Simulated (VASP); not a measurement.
# Si36BMo18 (a cell with a defect) in VASP: notebook

Runs on Si36BMo18 (a cell with a defect). Level: PBE. Tasks: single point.

Everything below comes from runs of VASP 6.6.1. Logs are shortened: lines on timing, memory, paths and dates and some standing lists are left out, and cuts for length are marked.

### Step 1. The cell of the first run

The cell holds a defect, 55 atoms: a = 9.651 Å, b = 9.651 Å, c = 9.093 Å, α = 110.72°, β = 110.72°, γ = 90.00°.

### Step 2. Single point, PBE

The input, INCAR:

```
  PREC = Accurate
  ENCUT = 520
  EDIFF = 1E-7
  ISMEAR = 1
  SIGMA = 0.1
  LREAL = Auto
  LASPH = T
  NELM = 80
  ALGO = Normal
  ISIF = 2
  LWAVE = F
  LCHARG = F
  GGA = PE
  NBANDS = 232
  LUSENCCL = F
```

The input, KPOINTS:

```
regular mesh
0
Gamma
  2 2 2
```

The input, POSCAR:

```
Si36BMo18
1.0
    9.6508102900      0.0000000000      0.0000000000
    0.0000000000      9.6508102900      0.0000000000
   -3.2169367600     -3.2169367600      7.8733419800
Si Mo B
36 18 1
Direct
    0.2300354630      0.2234162261      0.1645209878
    0.1324003649      0.0838395720      0.3546659102
    0.2232398478      0.2243363360      0.6699710254
    0.1116477239      0.1113715813      0.8344767720
    0.2229333868      0.5562819765      0.1647311908
    0.1140849831      0.4539688790      0.3354369729
    0.2211146834      0.5558498924      0.6648296255
    0.1096469406      0.4447635684      0.8329445128
    0.2255787276      0.8837633576      0.1634276783
    0.1130506368      0.7759822258      0.3352671593
    0.2235296599      0.8874212718      0.6678870311
    0.1115418722      0.7790529729      0.8348679654
    0.5518291778      0.2228070642      0.1650460507
    0.4476346335      0.1120853995      0.3360227470
    0.5559941103      0.2234591310      0.6649778472
    0.4448388445      0.1116074470      0.8346083552
    0.5534347661      0.5577854889      0.1646914364
    0.4459586575      0.4469992955      0.3350918843
    0.5556071774      0.5553610841      0.6654095571
    0.4413254395      0.4486494878      0.8304869796
    0.5550241544      0.8883165831      0.1657607409
    0.4472967036      0.7778272916      0.3351485312
    0.5599489648      0.8872110190      0.6693439728
    0.4449119277      0.7780801180      0.8343585248
    0.8438062979      0.2367261850      0.1536879769
    0.7772095046      0.1090793884      0.3350250766
    0.8888855847      0.2227572694      0.6652835623
    0.7783603333      0.1113003863      0.8323156820
    0.8874202526      0.5576120909      0.1640223432
    0.7739449062      0.4535675589      0.3385514063
    0.8894953224      0.5552258774      0.6651099385
    0.7780911199      0.4467729296      0.8325534464
    0.8869983421      0.8875228576      0.1659901225
    0.7781519483      0.7788224619      0.3348467533
    0.8890176147      0.8882865880      0.6674521459
    0.7793214630      0.7783929399      0.8351511997
    0.0001367383     -0.0003337921      0.0025153232
    0.0008496035     -0.0021211315      0.5026121068
   -0.0000716907      0.3335143921     -0.0000661727
   -0.0015466365      0.3295253568      0.4938715999
    0.0009380433      0.6671349539      0.0002822181
   -0.0000581992      0.6662387030      0.4993276057
    0.3334530446      0.0007706165      0.0015247655
    0.3416823224     -0.0039772543      0.5053326796
    0.3321567825      0.3340147612     -0.0005725650
    0.3328190835      0.3338420028      0.4993262086
    0.3327106313      0.6664906874     -0.0014410653
    0.3342012078      0.6662662784      0.4999477998
    0.6647968593     -0.0001866817     -0.0002874256
    0.6683359482      0.0007129397      0.5018707443
    0.6586139973      0.3397922707     -0.0059831010
    0.6669280741      0.3342883368      0.4988156249
    0.6663667467      0.6679874396     -0.0004370444
    0.6670547698      0.6682890703      0.5010362829
    0.0431028320      0.2090660984      0.2406725130
```

Potentials or basis: VASP PAW PBE potentials, release 64 (Si, Mo_sv, B).

On the command line:

```bash
$ cat potpaw_PBE.64/Si/POTCAR potpaw_PBE.64/Mo_sv/POTCAR potpaw_PBE.64/B/POTCAR > POTCAR
$ mpirun -np 1 vasp_std > vasp.out
```

OUTCAR:

```text
PREC = Accurate
   ENCUT = 520
   EDIFF = 1E-7
   ISMEAR = 1
   LREAL = Auto
   LASPH = T
   NELM = 80
   ISIF = 2
   GGA = PE

 ion  position               nearest neighbor table
   1  0.230  0.223  0.165-  55 2.17  45 2.56  43 2.57  18 2.60   4 2.60  14 2.62  46 2.64  39 2.66
                            37 2.68   6 2.72   2 2.91  13 3.10
   2  0.132  0.084  0.355-  55 1.88  44 2.35  38 2.47   9 2.51   3 2.51  33 2.64  46 2.69  37 2.79
                            40 2.82   1 2.91  10 2.92  14 3.12
   3  0.223  0.224  0.670-   2 2.51  45 2.59  20 2.61   8 2.62   4 2.62  16 2.62  46 2.64  40 2.64
                            38 2.65  44 2.70
   4  0.112  0.111  0.834-   1 2.60  38 2.61  45 2.62  43 2.62   3 2.62  39 2.62  35 2.63  11 2.64
                            27 2.64  37 2.64
   5  0.223  0.556  0.165-   6 2.59  47 2.61  45 2.61   8 2.61  41 2.61  10 2.62  39 2.63  18 2.63
                            22 2.63  48 2.64
   6  0.114  0.454  0.335-  55 2.22  48 2.56  42 2.58   5 2.59   7 2.59  29 2.63  39 2.64  46 2.65
                            40 2.67   1 2.72  25 2.90  10 3.11
   7  0.221  0.556  0.665-  20 2.59   6 2.59  42 2.61  48 2.62  46 2.62  47 2.63  24 2.64  12 2.64
                             8 2.64  40 2.65
   8  0.110  0.445  0.833-   5 2.61  31 2.61  41 2.62   3 2.62  27 2.62  39 2.62  45 2.62  47 2.63
                             7 2.64  40 2.67
   9  0.226  0.884  0.163-   2 2.51  47 2.57  12 2.59  43 2.61  41 2.61  22 2.61  37 2.65  10 2.66
[... 76 lines left out ...]
                             8 2.63  22 2.65  41 3.21  45 3.21  43 3.22  53 3.22
  48  0.334  0.666  0.500-   6 2.56  10 2.60  18 2.61  19 2.62   7 2.62  11 2.62  22 2.63  24 2.63
                             5 2.64  23 2.64  44 3.17  46 3.21  54 3.21  42 3.22
  49  0.665  1.000  1.000-  25 2.49  23 2.60  24 2.61  16 2.61  21 2.62  33 2.63  36 2.63  13 2.64
                            26 2.64  28 2.65  53 3.20  43 3.20  37 3.23  51 3.30
  50  0.668  0.001  0.502-  26 2.60  28 2.60  27 2.62  14 2.62  34 2.62  35 2.62  15 2.62  22 2.62
                            23 2.63  21 2.65  44 3.16  54 3.21  38 3.21  52 3.23
  51  0.659  0.340  0.994-  25 2.34  20 2.57  17 2.58  15 2.59  32 2.61  16 2.61  29 2.64  13 2.67
                            28 2.70  30 2.71  53 3.15  45 3.17  39 3.28  49 3.30
  52  0.667  0.334  0.499-  30 2.60  14 2.61  18 2.62  15 2.62  19 2.62  31 2.62  27 2.63  32 2.63
                            26 2.63  13 2.63  40 3.22  54 3.22  46 3.23  50 3.23
  53  0.666  0.668  1.000-  33 2.60  29 2.61  24 2.61  21 2.61  36 2.62  17 2.62  32 2.63  20 2.63
                            19 2.63  34 2.64  51 3.15  49 3.20  47 3.22  41 3.23
  54  0.667  0.668  0.501-  30 2.54  23 2.59  22 2.60  35 2.61  18 2.61  34 2.62  19 2.62  31 2.63
                            36 2.63  17 2.65  50 3.21  48 3.21  52 3.22  42 3.22
  55  0.043  0.209  0.241-  25 1.86   2 1.88   1 2.17   6 2.22  37 2.28  40 2.38  39 2.76

  LATTYP: Found a base centered monoclinic cell.
 ALAT       =    13.6483068000
 B/A-ratio  =     1.0000000000
 C/A-ratio  =     0.6662535274
 COS(beta)  =    -0.5003100461

  Lattice vectors:

 A1 = (   9.6508102900,   0.0000000000,   0.0000000000)
 A2 = (   0.0000000000,   9.6508102900,   0.0000000000)
 A3 = (  -3.2169367600,  -3.2169367600,   7.8733419800)

Analysis of symmetry for initial positions (statically):
=====================================================================
 Subroutine PRICEL returns:
 Original cell was already a primitive cell.

 Routine SETGRP: Setting up the symmetry group for a
 base centered monoclinic supercell.

 Subroutine GETGRP returns: Found  1 space group operations
 (whereof  1 operations were pure point group operations)
 out of a pool of  4 trial point group operations.

The static configuration has the point symmetry C_1 .

Analysis of symmetry for dynamics (positions and initial velocities):
=====================================================================
 Subroutine PRICEL returns:
 Original cell was already a primitive cell.

 Routine SETGRP: Setting up the symmetry group for a
 base centered monoclinic supercell.

 Subroutine GETGRP returns: Found  1 space group operations
 (whereof  1 operations were pure point group operations)
 out of a pool of  4 trial point group operations.

The dynamic configuration has the point symmetry C_1 .

 Subroutine INISYM returns: Found  1 space group operations
 (whereof  1 operations are pure point group operations),
 and found     1 'primitive' translations

[... 140 lines left out ...]
     0.051809121 -0.000000000  0.021168478     0.500000000  0.000000000 -0.000000000
    -0.000000000  0.051809121  0.021168478     0.000000000  0.500000000 -0.000000000
     0.000000000  0.000000000  0.063505434     0.000000000  0.000000000  0.500000000

  Length of vectors
     0.055966861  0.055966861  0.063505434

  Shift w.r.t. Gamma in fractional coordinates (k-lattice)
     0.000000000  0.000000000  0.000000000

 Subroutine IBZKPT returns following result:
 ===========================================

 Found      8 irreducible k-points:

 Following reciprocal coordinates:
            Coordinates               Weight
  0.000000  0.000000  0.000000      1.000000
  0.500000  0.000000  0.000000      1.000000
  0.000000  0.500000  0.000000      1.000000
  0.500000  0.500000  0.000000      1.000000
  0.000000  0.000000  0.500000      1.000000
  0.500000  0.000000  0.500000      1.000000
  0.000000  0.500000  0.500000      1.000000
  0.500000  0.500000  0.500000      1.000000
   k-points           NKPTS =      8   k-points in BZ     NKDIM =      8   number of bands    NBANDS=    232
   number of dos      NEDOS =    301   number of ions     NIONS =     55
   total plane-waves  NPLWV = 362880
   dimension x,y,z NGX =    72 NGY =   72 NGZ =   70
   dimension x,y,z NGXF=   144 NGYF=  144 NGZF=  140
   ions per type =              36  18   1
   NGX,Y,Z   is equivalent  to a cutoff of  12.40, 12.40, 12.80 a.u.
   NGXF,Y,Z  is equivalent  to a cutoff of  24.81, 24.81, 25.60 a.u.
 SYSTEM =  unknown system
   PREC   = accura    normal or accurate (medium, high low for compatibility)
   ISTART =      0    job   : 0-new  1-cont  2-samecut
   ICHARG =      2    charge: 1-file 2-atom 10-const
   ISPIN  =      1    spin polarized calculation?
   LNONCOLLINEAR =      F non collinear calculations
   LSORBIT =      F    spin-orbit coupling
   LASPH  =      T    aspherical Exc in radial PAW
   ENCUT  =  520.0 eV  38.22 Ry    6.18 a.u.  17.94 17.94 16.91*2*pi/ulx,y,z
   NELM   =     80;   NELMIN=  2; NELMDL= -5     # of ELM steps
   EDIFF  = 0.1E-06   stopping-criterion for ELM
   LREAL  =      T    real-space projection
   EDIFFG = 0.1E-05   stopping-criterion for IOM
   NSW    =      0    number of steps for IOM
   IBRION =     -1    ionic relax: 0-MD 1-quasi-New 2-CG
   NFREE  =      0    steps in history (QN), initial steepest desc. (CG)
   ISIF   =      2    stress and relaxation
   ISYM   =      2    0-nonsym 1-usesym 2-fastsym
   POTIM  = 0.5000    time-step for ionic-motion
   TEBEG  =    0.0;   TEEND  =   0.0 temperature during run
   PSTRESS=    0.0 pullay stress
   NELECT =     399.0000    total number of electrons
   NUPDOWN=      -1.0000    fix difference up-down
   EMIN   =  10.00;   EMAX   =-10.00  energy-range for DOS
   EFERMI =   0.00;   METHOD = LEGACY
   ISMEAR =     1;   SIGMA  =   0.10  broadening in eV -4-tet -1-fermi 0-gaus
   EFERMI_NEDOS =   21; number of points for ismear=-14 and -15
   IALGO  =     38    algorithm
   IMIX   =      4    mixing-type and parameters
     AMIX     =   0.40;   BMIX     =  1.00
     AMIX_MAG =   1.60;   BMIX_MAG =  1.00
  volume/ion in A,a.u.               =      13.33        89.97
  Fermi-wavevector in a.u.,A,eV,Ry     =   1.336504  2.525626 24.303308  1.786243
  Thomas-Fermi vector in A             =   2.465125
   LORBIT       =      0    0 simple, 1 ext, 2 COOP (PROOUT), +10 PAW based schemes
   GGA     = PE    functional components
   LHFCALC =     F    Hartree Fock is set to
   AEXX    =    0.0000 exact exchange contribution
   IVDW    =     0    specifies the selected vdW correction
   LEPSILON=     F    determine dielectric tensor
   LRPA    =     F    only Hartree local field effects (RPA)
 non-spin polarized calculation
 Methfessel and Paxton  Order N= 1 SIGMA  =   0.10
  energy-cutoff  :      520.00
  volume of cell :      733.31
 maximum number of plane-waves:     19778
 NGX is ok and might be reduce to    72

 number of electron     399.0000015 magnetization

 Free energy of the ion-electron system (eV)
  ---------------------------------------------------
  ext. energy  EPLUGINS =         0.00000000
  ---------------------------------------------------
  free energy    TOTEN  =      -421.85265962 eV

  energy without entropy =     -421.85047883  energy(sigma->0) =     -421.85193269

 E-fermi :  12.5285     XC(G=0): -12.4076

 val. band max:       12.5034273365   @ k =   0.0000   0.0000   0.0000
 cond. band min:      12.5448978964   @ k =   0.0000   0.0000   0.0000
 fundamental gap:      0.0414705599
 Fermi energy:        12.5285200298

 k-point     1 :       0.0000    0.0000    0.0000
  band No.  band energies     occupation
      1     -48.6680      2.00000
      2     -48.6614      2.00000
      3     -48.6375      2.00000
      4     -48.5929      2.00000
      5     -48.5411      2.00000
      6     -48.5355      2.00000
[... 1701 lines left out ...]
    210      13.7823     -0.00000
    211      13.7984     -0.00000
 [bands above 211 left out]

------------------------ aborting loop because EDIFF is reached ----------------------------------------

  FORCE on cell =-STRESS in cart. coord.  units (eV):
  Direction    XX          YY          ZZ          XY          YZ          ZX
  --------------------------------------------------------------------------------------
  -------------------------------------------------------------------------------------
  Total       14.9283874     13.5690959     11.2987030     -2.9331741     -2.6347663      4.5753571
  in kB       32.6164587     29.6465952     24.6861011     -6.4085792     -5.7565995      9.9965214
  external PRESSURE =      28.9830516 kB  Pullay stress =       0.0000000 kB

 VOLUME and BASIS-vectors are now :
 -----------------------------------------------------------------------------
  energy-cutoff  :      520.00
  volume of cell :      733.31
      direct lattice vectors                 reciprocal lattice vectors
     9.650810290  0.000000000  0.000000000     0.103618242 -0.000000000  0.042336956
     0.000000000  9.650810290  0.000000000    -0.000000000  0.103618242  0.042336956
    -3.216936760 -3.216936760  7.873341980     0.000000000  0.000000000  0.127010868

 POSITION                                       TOTAL-FORCE (eV/Angst)
 -----------------------------------------------------------------------------------
      1.69077      1.62689      1.29533         0.292035     -0.064037     -0.042885
      0.13683     -0.33182      2.79241        -0.688675     -0.250225     -0.358663
     -0.00081      0.00977      5.27491         0.009439     -0.008733     -0.045883
     -1.60697     -1.60963      6.57012        -0.019667     -0.035502     -0.011621
      1.62156      4.83864      1.29698        -0.007510     -0.018672     -0.000205
      0.02193      3.30209      2.64101        -0.091686      0.220927      0.076245
[... 47 lines left out ...]
      4.82582      4.83773      3.94483        -0.009585     -0.025406      0.004779
     -0.35825      1.24343      1.89490         2.046814      2.139926      0.086519
 -----------------------------------------------------------------------------------
    total drift:                               -0.014387     -0.011202      0.004923

  FREE ENERGIE OF THE ION-ELECTRON SYSTEM (eV)
  ---------------------------------------------------
  free  energy   TOTEN  =      -421.8526596210 eV

  energy  without entropy=     -421.8504788312  energy(sigma->0) =     -421.85193269
```

It took 5.3 min on 1 × NVIDIA H100 80GB with 1 thread of AMD EPYC 7R13 (Zen 3), shared host; peak memory 2.2 GiB.

Results:

```yaml
Free_energy: -421.8527 eV
Pressure: 2.9 GPa
Largest_force: 2.962 eV/Å
Band_gap_on_the_k_mesh: zero (an odd number of electrons rules out a gap without spin polarisation)
```

Forces on the atoms (eV/Å):
```
Si   0.292 -0.064 -0.043
Si  -0.689 -0.250 -0.359
Si   0.009 -0.009 -0.046
Si  -0.020 -0.036 -0.012
Si  -0.008 -0.019  0.000
Si  -0.092  0.221  0.076
Si  -0.025 -0.033  0.030
Si  -0.043 -0.058  0.007
Si  -0.036 -0.013  0.011
Si  -0.022 -0.029 -0.018
Si  -0.005  0.004 -0.005
Si  -0.026 -0.006  0.001
Si  -0.028 -0.010  0.023
Si  -0.045 -0.017  0.009
Si  -0.030  0.008 -0.002
Si  -0.015  0.003 -0.024
Si   0.009 -0.024  0.006
Si  -0.007 -0.008  0.017
Si  -0.027 -0.042 -0.009
Si   0.032 -0.045  0.006
Si  -0.005 -0.005  0.011
Si  -0.013  0.013  0.001
Si  -0.029  0.018 -0.037
Si  -0.033 -0.064 -0.019
Si  -0.280 -0.886  0.170
Si   0.017  0.008  0.007
Si  -0.007  0.007  0.019
Si  -0.059 -0.005  0.007
Si  -0.029 -0.073 -0.007
Si   0.031 -0.040 -0.046
Si  -0.025 -0.015  0.009
Si   0.003 -0.051  0.024
Si  -0.011  0.009 -0.043
Si  -0.005 -0.010 -0.017
Si  -0.070 -0.033  0.029
Si  -0.016 -0.011 -0.007
Mo  -0.118 -0.046  0.114
Mo  -0.026 -0.016 -0.023
Mo  -0.062 -0.175  0.102
Mo  -0.098 -0.047  0.023
Mo   0.004 -0.055 -0.005
Mo  -0.021 -0.014 -0.003
Mo  -0.042 -0.009 -0.017
Mo  -0.115  0.117 -0.063
Mo  -0.030 -0.040  0.024
Mo  -0.131 -0.075 -0.081
Mo  -0.026 -0.003 -0.020
Mo  -0.027 -0.022 -0.017
Mo  -0.075  0.005  0.004
Mo  -0.015 -0.011  0.008
Mo   0.094 -0.111  0.080
Mo  -0.028 -0.017  0.021
Mo  -0.015 -0.032 -0.009
Mo  -0.010 -0.025  0.005
B    2.047  2.140  0.087
```

Levels at points of the mesh, in eV from the Fermi level:
| k point | band 196 | band 197 | band 198 | band 199 | band 200 | band 201 | band 202 | band 203 |
| --- | --- | --- | --- | --- | --- | --- | --- | --- |
| (0.00, 0.00, 0.00) | -0.93 | -0.93 | -0.93 | -0.03 | 0.02 | 0.10 | 0.12 | 0.48 |
| (0.50, 0.00, 0.00) | -0.87 | -0.85 | -0.84 | -0.32 | -0.19 | 0.27 | 0.44 | 0.57 |
| (0.00, 0.50, 0.00) | -0.88 | -0.86 | -0.85 | -0.32 | -0.21 | 0.32 | 0.41 | 0.55 |
| (0.50, 0.50, 0.00) | -1.51 | -1.12 | -1.09 | -0.64 | -0.55 | 0.19 | 0.22 | 0.41 |
| (0.00, 0.00, 0.50) | -0.74 | -0.19 | 0.04 | 0.05 | 0.36 | 0.45 | 0.47 | 0.49 |
| (0.50, 0.00, 0.50) | -1.00 | -0.93 | -0.87 | -0.07 | 0.15 | 0.26 | 0.28 | 0.29 |
| (0.00, 0.50, 0.50) | -1.00 | -0.89 | -0.86 | -0.03 | 0.16 | 0.22 | 0.26 | 0.29 |
| (0.50, 0.50, 0.50) | -1.66 | -1.30 | -1.27 | -0.33 | -0.27 | -0.18 | -0.13 | 0.41 |

Caveat: the k points lie up to 0.40 Å⁻¹ apart, too coarse for converged energies and pressures of a metal; an odd number of electrons without spin polarisation forces a metal; a magnetic or distorted state may lie lower.

(Part 1 of 2 ends here.)

The gap in the log of VASP goes by the Fermi energy; the results here count the filled bands.